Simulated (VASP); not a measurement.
A run of VASP 6.6.1:

INCAR

```
SYSTEM = B2C3
PREC = Accurate
ENCUT = 600
EDIFF = 1E-6
ISMEAR = 0
SIGMA = 0.1
LREAL = .FALSE.
LASPH = .TRUE.
NELM = 120
ALGO = Normal
ISIF = 2
LWAVE = .FALSE.
LCHARG = .FALSE.
GGA = PE
NBANDS = 17
GGA_COMPAT = .FALSE.
```

KPOINTS

```
regular mesh
0
G
  18 18 6
  0 0 0
```

File POSCAR:

```
B2C3
1.0
    2.7210086917      0.0000000000      0.0000000000
   -1.3605043458      2.3564626510      0.0000000000
    0.0000000000      0.0000000000      6.6815497259
B C
2 3
Direct
    0.3333333333      0.6666666667      0.2476286931
    0.6666666667      0.3333333333      0.7523713069
    0.0000000000      0.0000000000      0.0000000000
    0.3333333333      0.6666666667      0.7533947504
    0.6666666667      0.3333333333      0.2466052496
```

Potentials or basis: VASP PAW PBE potentials, release 64 (B, C).

Run with:

```console
$ cat potpaw_PBE.64/B/POTCAR potpaw_PBE.64/C/POTCAR > POTCAR
$ mpirun -np 1 vasp_std > vasp.out
```

Hardware: 1 thread of Intel(R) Xeon(R) Processor (Emerald Rapids), on a shared host.

Question: How long does it take, and how much memory?

Answer: It took 2.3 min on 1 thread of Intel(R) Xeon(R) Processor (Emerald Rapids), with other jobs on the host, peak memory 0.29 GiB. Counts: scf iterations 14, k points 202.
